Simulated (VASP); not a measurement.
# InO in VASP: notebook

InO is run at these levels: PBE; tasks: single point, relaxation of cell and atoms.

All numbers are computed with VASP 6.6.1; they aren't measurements. Logs are shortened: lines on timing, memory, paths and dates and some standing lists are left out, and cuts for length are marked.

## 1. The cell of the first run

Symmetry: P-6m2, No. 187, hexagonal system. The conventional cell has a = 3.316 Å, b = 3.316 Å, c = 3.146 Å, α = 90.00°, β = 90.00°, γ = 120.00°. Within 3.4 Å of In (site symmetry -6m2) lie 6 O at 2.48 Å and 8 In at 3.15 to 3.32 Å. Within 3.4 Å of O (site symmetry -6m2) lie 6 In at 2.48 Å and 8 O at 3.15 to 3.32 Å.

The cell was built from a structure type or drawn by symmetry, and may not be a known phase.

## 2. Single point, PBE

INCAR reads:

```
PREC = Accurate
ENCUT = 520
EDIFF = 1E-6
ISMEAR = 0
SIGMA = 0.1
LREAL = False
LASPH = True
NELM = 80
ALGO = Normal
ISIF = 2
LWAVE = False
LCHARG = False
GGA = PE
NBANDS = 16
```

KPOINTS reads:

```
Automatic mesh
0
Gamma
  6 6 6
```

POSCAR reads:

```
InO
1.0
    3.3156062324      0.0000000000      0.0000000000
   -1.6578031162      2.8713992262      0.0000000000
    0.0000000000      0.0000000000      3.1460482554
In O
1 1
Direct
    0.6666666667      0.3333333333      0.5000000000
    0.3333333333      0.6666666667      0.0000000000
```

Potentials or basis: VASP PAW PBE potentials, release 64 (In_d, O).

Launch:

```sh
> cat potpaw_PBE.64/In_d/POTCAR potpaw_PBE.64/O/POTCAR > POTCAR
> mpirun -np 1 vasp_std > vasp.out
```

OUTCAR:

```text
PREC = Accurate
   ENCUT = 520
   EDIFF = 1E-6
   ISMEAR = 0
   LREAL = False
   LASPH = True
   NELM = 80
   ISIF = 2
   GGA = PE

 ion  position               nearest neighbor table
   1  0.667  0.333  0.500-   2 2.48   2 2.48   2 2.48   2 2.48   2 2.48   2 2.48
   2  0.333  0.667  0.000-   1 2.48   1 2.48   1 2.48   1 2.48   1 2.48   1 2.48

  LATTYP: Found a hexagonal cell.
 ALAT       =     3.3156062324
 C/A-ratio  =     0.9488606411

  Lattice vectors:

 A1 = (   3.3156062324,   0.0000000000,   0.0000000000)
 A2 = (  -1.6578031162,   2.8713992262,   0.0000000000)
 A3 = (   0.0000000000,   0.0000000000,   3.1460482554)

Analysis of symmetry for initial positions (statically):
=====================================================================
 Subroutine PRICEL returns:
 Original cell was already a primitive cell.

 Routine SETGRP: Setting up the symmetry group for a
 hexagonal supercell.

 Subroutine GETGRP returns: Found 12 space group operations
 (whereof 12 operations were pure point group operations)
 out of a pool of 24 trial point group operations.

The static configuration has the point symmetry D_3h.

Analysis of symmetry for dynamics (positions and initial velocities):
=====================================================================
 Subroutine PRICEL returns:
 Original cell was already a primitive cell.

 Routine SETGRP: Setting up the symmetry group for a
 hexagonal supercell.

 Subroutine GETGRP returns: Found 12 space group operations
 (whereof 12 operations were pure point group operations)
 out of a pool of 24 trial point group operations.

The dynamic configuration has the point symmetry D_3h.

 Subroutine INISYM returns: Found 12 space group operations
 (whereof 12 operations are pure point group operations),
 and found     1 'primitive' translations

----------------------------------------------------------------------------------------

                                     Primitive cell

  volume of cell :      29.9517

  direct lattice vectors                    reciprocal lattice vectors
     3.315606232  0.000000000  0.000000000     0.301603969  0.174131133  0.000000000
    -1.657803116  2.871399226  0.000000000     0.000000000  0.348262266  0.000000000
     0.000000000  0.000000000  3.146048255     0.000000000  0.000000000  0.317859079

  length of vectors
     3.315606232  3.315606232  3.146048255     0.348262266  0.348262266  0.317859079

  position of ions in fractional coordinates (direct lattice)
     0.666666667  0.333333333  0.500000000
     0.333333333  0.666666667  0.000000000

  ion indices of the primitive-cell ions
   primitive index   ion index
                 1           1
                 2           2

----------------------------------------------------------------------------------------

 KPOINTS: Automatic mesh

Automatic generation of k-mesh.
 Grid dimensions read from file:
 generate k-points for:    6    6    6

 Generating k-lattice:

  Cartesian coordinates                     Fractional coordinates (reciprocal lattice)
     0.050267328  0.029021855  0.000000000     0.166666667  0.000000000  0.000000000
     0.000000000  0.058043711  0.000000000     0.000000000  0.166666667  0.000000000
     0.000000000  0.000000000  0.052976513     0.000000000  0.000000000  0.166666667

  Length of vectors
     0.058043711  0.058043711  0.052976513

  Shift w.r.t. Gamma in fractional coordinates (k-lattice)
     0.000000000  0.000000000  0.000000000

 Subroutine IBZKPT returns following result:
 ===========================================

 Found     28 irreducible k-points:

 Following reciprocal coordinates:
            Coordinates               Weight
  0.000000  0.000000  0.000000      1.000000
  0.166667  0.000000  0.000000      6.000000
  0.333333 -0.000000  0.000000      6.000000
  0.500000  0.000000  0.000000      3.000000
  0.166667  0.166667  0.000000      6.000000
  0.333333  0.166667  0.000000     12.000000
[... 16 lines left out ...]
  0.166667  0.000000  0.500000      6.000000
  0.333333 -0.000000  0.500000      6.000000
 [... further k-points ...]
   k-points           NKPTS =     28   k-points in BZ     NKDIM =     28   number of bands    NBANDS=     16
   number of dos      NEDOS =    301   number of ions     NIONS =      2
   total plane-waves  NPLWV =  18816
   dimension x,y,z NGX =    28 NGY =   28 NGZ =   24
   dimension x,y,z NGXF=    56 NGYF=   56 NGZF=   48
   ions per type =               1   1
   NGX,Y,Z   is equivalent  to a cutoff of  14.04, 14.04, 12.68 a.u.
   NGXF,Y,Z  is equivalent  to a cutoff of  28.08, 28.08, 25.36 a.u.
 SYSTEM =  unknown system
   PREC   = accura    normal or accurate (medium, high low for compatibility)
   ISTART =      0    job   : 0-new  1-cont  2-samecut
   ICHARG =      2    charge: 1-file 2-atom 10-const
   ISPIN  =      1    spin polarized calculation?
   LNONCOLLINEAR =      F non collinear calculations
   LSORBIT =      F    spin-orbit coupling
[... 108 lines left out ...]
  band No.  band energies     occupation
      1     -10.7299      2.00000
      2      -7.0517      2.00000
      3      -6.8414      2.00000
      4      -6.6776      2.00000
      5      -6.6756      2.00000
      6      -6.5909      2.00000
[... 8 lines left out ...]
     15      22.5221      0.00000
     16      24.0703      0.00000

 k-point     6 :       0.3333    0.1667    0.0000
  band No.  band energies     occupation
      1     -10.5415      2.00000
      2      -7.0165      2.00000
      3      -6.7554      2.00000
      4      -6.7356      2.00000
      5      -6.6189      2.00000
      6      -6.5357      2.00000
[... 8 lines left out ...]
     15      22.9318      0.00000
     16      23.8711      0.00000

 k-point     7 :       0.3333    0.3333    0.0000
  band No.  band energies     occupation
      1     -10.4811      2.00000
      2      -6.9812      2.00000
      3      -6.7526      2.00000
      4      -6.7234      2.00000
      5      -6.6598      2.00000
      6      -6.4787      2.00000
[... 8 lines left out ...]
     15      22.7896      0.00000
     16      22.7986      0.00000

 k-point     8 :       0.0000    0.0000    0.1667
  band No.  band energies     occupation
      1     -10.9065      2.00000
      2      -7.0297      2.00000
      3      -6.8940      2.00000
      4      -6.8940      2.00000
      5      -6.6087      2.00000
      6      -6.6087      2.00000
[... 8 lines left out ...]
     15      21.0009      0.00000
     16      23.7448      0.00000

 k-point     9 :       0.1667    0.0000    0.1667
  band No.  band energies     occupation
      1     -10.8057      2.00000
      2      -6.9991      2.00000
      3      -6.8717      2.00000
      4      -6.8150      2.00000
      5      -6.6295      2.00000
      6      -6.6201      2.00000
[... 8 lines left out ...]
     15      22.8513      0.00000
     16      23.9946      0.00000
[... 172 lines left out ...]
 k-point    19 :       0.1667    0.1667    0.3333
  band No.  band energies     occupation
      1     -10.5052      2.00000
      2      -6.9050      2.00000
      3      -6.7837      2.00000
      4      -6.7641      2.00000
      5      -6.6343      2.00000
      6      -6.5103      2.00000
[... 8 lines left out ...]
     15      22.8091      0.00000
     16      24.5364      0.00000

 k-point    20 :       0.3333    0.1667    0.3333
  band No.  band energies     occupation
      1     -10.4413      2.00000
      2      -6.9386      2.00000
      3      -6.8319      2.00000
      4      -6.6640      2.00000
      5      -6.5754      2.00000
      6      -6.3416      2.00000
[... 8 lines left out ...]
     15      23.5149      0.00000
     16      24.7652      0.00000

 k-point    21 :       0.3333    0.3333    0.3333
  band No.  band energies     occupation
      1     -10.4176      2.00000
      2      -6.9009      2.00000
      3      -6.8018      2.00000
      4      -6.7300      2.00000
      5      -6.5892      2.00000
      6      -6.2594      2.00000
[... 8 lines left out ...]
     15      23.7225      0.00000
     16      27.1458      0.00000

 k-point    22 :       0.0000    0.0000    0.5000
  band No.  band energies     occupation
      1     -10.4531      2.00000
      2      -6.8498      2.00000
      3      -6.8498      2.00000
      4      -6.7598      2.00000
      5      -6.7539      2.00000
      6      -6.7539      2.00000
[... 8 lines left out ...]
     15      22.8968      0.00000
     16      22.8968      0.00000

 k-point    23 :       0.1667    0.0000    0.5000
  band No.  band energies     occupation
      1     -10.4450      2.00000
      2      -6.8895      2.00000
      3      -6.7763      2.00000
      4      -6.7753      2.00000
      5      -6.6781      2.00000
      6      -6.6600      2.00000
[... 8 lines left out ...]
     15      22.3008      0.00000
     16      23.4879      0.00000

 k-point    24 :       0.3333   -0.0000    0.5000
  band No.  band energies     occupation
      1     -10.4262      2.00000
      2      -6.9767      2.00000
      3      -6.8176      2.00000
      4      -6.6254      2.00000
      5      -6.5148      2.00000
      6      -6.4677      2.00000
[... 8 lines left out ...]
     15      22.1070      0.00000
     16      24.8784      0.00000

 [... further k-points ...]
[... 5 lines left out ...]
  --------------------------------------------------------------------------------------
  -------------------------------------------------------------------------------------
  Total        0.0377613      0.0377613      0.0833551      0.0000000     -0.0000000      0.0000000
  in kB        2.0199283      2.0199283      4.4588275      0.0000000     -0.0000000      0.0000000
  external PRESSURE =       2.8328947 kB  Pullay stress =       0.0000000 kB

 VOLUME and BASIS-vectors are now :
 -----------------------------------------------------------------------------
  energy-cutoff  :      520.00
  volume of cell :       29.95
      direct lattice vectors                 reciprocal lattice vectors
     3.315606232  0.000000000  0.000000000     0.301603969  0.174131133  0.000000000
    -1.657803116  2.871399226  0.000000000     0.000000000  0.348262266  0.000000000
     0.000000000  0.000000000  3.146048255     0.000000000  0.000000000  0.317859079

 POSITION                                       TOTAL-FORCE (eV/Angst)
 -----------------------------------------------------------------------------------
      1.65780      0.95713      1.57302        -0.000000      0.000000      0.000000
     -0.00000      1.91427      0.00000         0.000000     -0.000000      0.000000
 -----------------------------------------------------------------------------------
    total drift:                                0.000000     -0.000000      0.000000

  FREE ENERGIE OF THE ION-ELECTRON SYSTEM (eV)
  ---------------------------------------------------
  free  energy   TOTEN  =        -8.9190482937 eV

  energy  without entropy=       -8.9127552333  energy(sigma->0) =       -8.91590176
```

Run time: 15 s. Hardware: 1 thread of Intel Xeon 8259CL, shared host; peak memory 0.15 GiB.

What came out:

```
Free energy            : -8.9190 eV
Pressure               : 0.3 GPa
Band gap on the k mesh : zero (an odd number of electrons rules out a gap without spin polarisation)
```

Caveat: the k points lie up to 0.36 Å⁻¹ apart, too coarse for converged energies and pressures of a metal; spin-orbit coupling is left out, which moves the levels of the heavy elements; an odd number of electrons without spin polarisation forces a metal; a magnetic or distorted state may lie lower.

## 3. Relaxation of cell and atoms, PBE

INCAR reads:

```
PREC = Accurate ; ENCUT = 600
EDIFF = 1E-7 ; ISMEAR = 0
SIGMA = 0.1 ; LREAL = F
LASPH = T ; NELM = 100
ALGO = Normal ; ISIF = 3
LWAVE = F ; LCHARG = F
GGA = PE ; IBRION = 2
NSW = 90 ; EDIFFG = -0.04
```

KPOINTS reads:

```
regular mesh
0
Gamma
  6 6 6
```

POSCAR is that of step 2.

Potentials or basis: VASP PAW PBE potentials, release 64 (In_d, O).

Launch:

```sh
> cat potpaw_PBE.64/In_d/POTCAR potpaw_PBE.64/O/POTCAR > POTCAR
> mpirun -np 1 vasp_std > vasp.out
```

Wall time 26 s (1 thread of Intel Xeon 8259CL, shared host); peak memory 0.16 GiB.

The run converged. Its results:

* Free energy: -8.9205 eV
* Pressure after relaxing: 0.2 GPa
* Band gap on the k mesh: zero (an odd number of electrons rules out a gap without spin polarisation)

Stress tensor (GPa, compression positive):
```
0.16 0.00 0.00
0.00 0.16 0.00
0.00 0.00 0.40
```

Final structure:
```cif
data_structure
_symmetry_space_group_name_H-M 'P 1'
_symmetry_Int_Tables_number 1
_cell_length_a 3.3156
_cell_length_b 3.3156
_cell_length_c 3.1460
_cell_angle_alpha 90.000
_cell_angle_beta 90.000
_cell_angle_gamma 120.000
_cell_volume 29.95
loop_
_atom_site_label
_atom_site_type_symbol
_atom_site_fract_x
_atom_site_fract_y
_atom_site_fract_z
_atom_site_occupancy
In1 In 0.66667 0.33333 0.50000 1
O1 O 0.33333 0.66667 0.00000 1
```

Levels at points of the mesh, in eV from the Fermi level:
| k point | band 6 | band 7 | band 8 | band 9 | band 10 | band 11 | band 12 | band 13 |
| --- | --- | --- | --- | --- | --- | --- | --- | --- |
| (0.00, 0.00, 0.00) | -14.63 | -5.26 | -3.80 | -3.11 | -3.11 | 8.65 | 8.65 | 9.28 |
| (0.50, 0.00, 0.00) | -14.64 | -7.40 | -3.99 | -3.00 | -0.39 | 2.20 | 8.48 | 8.95 |
| (0.00, 0.00, 0.50) | -14.83 | -8.34 | -2.87 | -2.87 | 1.19 | 1.20 | 11.08 | 11.08 |
| (0.50, 0.00, 0.50) | -14.44 | -5.87 | -5.44 | -3.00 | -1.46 | 4.09 | 4.75 | 6.79 |

Caveat: the k points lie up to 0.36 Å⁻¹ apart in the final cell, too coarse for converged energies and pressures of a metal; the relaxation stopped at its first step, so nothing moved; spin-orbit coupling is left out, which moves the levels of the heavy elements; an odd number of electrons without spin polarisation forces a metal; a magnetic or distorted state may lie lower.

## 4. Single point, PBE, collinear spin, ferromagnetic start

INCAR reads:

```
SYSTEM = InO
  PREC = Accurate
  ENCUT = 520
  EDIFF = 1E-6
  ISMEAR = 0
  SIGMA = 0.1
  LREAL = .FALSE.
  LASPH = .TRUE.
  NELM = 150
  ALGO = Normal
  ISIF = 2
  LWAVE = .FALSE.
  LCHARG = .FALSE.
  ISPIN = 2
  MAGMOM = 0 1
  LORBIT = 11
  GGA = PE
  NBANDS = 20
```

KPOINTS reads:

```
regular mesh
0
G
  4 8 8
  0 0 0
```

POSCAR reads:

```
InO
1.0
    3.1460482554      0.0000000000      0.0000000000
    0.0000000000      1.6542557851      2.8816278442
    0.0000000000     -1.6542557851      2.8816278442
In O
1 1
Direct
    0.5000000000      0.8246379985      0.8246379985
    0.0000000000      0.4902334715      0.4902334715
```

Launch:

```sh
> cat potpaw_PBE.64/In_d/POTCAR potpaw_PBE.64/O/POTCAR > POTCAR
> mpirun -np 1 vasp_std > vasp.out
```

Run time: 69 s. Hardware: 1 thread of Intel Xeon 8259CL, shared host; peak memory 0.2 GiB.

Results (log left out):

- Free energy: -8.9831 eV
- Pressure: -0.1 GPa
- Net moment: 0.00 μB per cell
- Valence electrons inside the program's atomic spheres: In 11.22; O 4.88

Stress tensor (GPa, compression positive):
```
-0.01  0.00  0.00
 0.00  0.03  0.00
 0.00  0.00 -0.19
```

Levels at points of the mesh, in eV from the Fermi level:
Spin up:
```csv
k point,band 6,band 7,band 8,band 9,band 10,band 11,band 12,band 13,band 14,band 15
"(0.00, 0.00, 0.00)",-14.67,-5.33,-3.89,-3.23,-3.23,8.50,8.64,9.22,10.22,11.99
"(0.50, 0.00, 0.00)",-14.87,-8.39,-3.00,-2.98,1.11,1.12,10.97,11.06,14.18,14.69
"(0.00, 0.50, 0.00)",-14.67,-7.47,-4.10,-3.09,-0.45,2.12,8.37,8.88,9.83,15.30
"(0.50, 0.50, 0.00)",-14.49,-5.93,-5.53,-3.13,-1.49,4.01,4.66,6.70,8.68,13.90
"(0.00, 0.50, 0.50)",-14.67,-7.48,-4.08,-3.10,-0.45,2.09,8.47,8.92,9.82,15.23
"(0.50, 0.50, 0.50)",-14.50,-5.95,-5.53,-3.11,-1.54,4.04,4.66,6.82,8.68,13.97
```
Spin down:
| k point | band 7 | band 8 | band 9 | band 10 | band 11 | band 12 | band 13 | band 14 |
| --- | --- | --- | --- | --- | --- | --- | --- | --- |
| (0.00, 0.00, 0.00) | -5.33 | -3.89 | -3.23 | -3.23 | 8.50 | 8.64 | 9.22 | 10.22 |
| (0.50, 0.00, 0.00) | -8.39 | -3.00 | -2.98 | 1.11 | 1.12 | 10.97 | 11.06 | 14.18 |
| (0.00, 0.50, 0.00) | -7.47 | -4.10 | -3.09 | -0.45 | 2.12 | 8.37 | 8.88 | 9.83 |
| (0.50, 0.50, 0.00) | -5.93 | -5.53 | -3.13 | -1.49 | 4.01 | 4.66 | 6.70 | 8.68 |
| (0.00, 0.50, 0.50) | -7.48 | -4.08 | -3.10 | -0.45 | 2.09 | 8.47 | 8.92 | 9.82 |
| (0.50, 0.50, 0.50) | -5.95 | -5.53 | -3.11 | -1.54 | 4.04 | 4.66 | 6.82 | 8.68 |

Caveat: the k points lie up to 0.50 Å⁻¹ apart; spin-orbit coupling is left out, which moves the levels of the heavy elements.

## 5. Summary

```tsv
task	spin	cell	k mesh	cutoff (eV)	gap on the mesh (eV)	pressure (GPa)
single point	off	a = 3.316, b = 3.316, c = 3.146 Å, angles 90.0, 90.0, 120.0°, 2 atoms, atomic positions A	6 × 6 × 6	520	none	0.3
relaxation of cell and atoms	off	relaxed from a = 3.316, b = 3.316, c = 3.146 Å, angles 90.0, 90.0, 120.0°, 2 atoms, atomic positions A	6 × 6 × 6	600	none	0.2
single point	collinear, ferromagnetic start	a = 3.146, b = 3.323, c = 3.323 Å, angles 59.7, 90.0, 90.0°, 2 atoms, atomic positions B	4 × 8 × 8	520	none	-0.1
```

Alike in all rows: level PBE; potentials or basis VASP PAW PBE potentials, release 64 (In_d, O); smearing gaussian 0.1 eV.

Caveats: all runs use coarse meshes; spin-orbit coupling is left out, which moves the levels of the heavy elements; an odd number of electrons without spin polarisation forces a metal (at least some runs); a magnetic or distorted state may lie lower (at least some runs); the relaxation stopped at its first step, so nothing moved (at least some runs).

Total energies depend on the potentials used, so only differences within one code and one set of settings carry meaning.
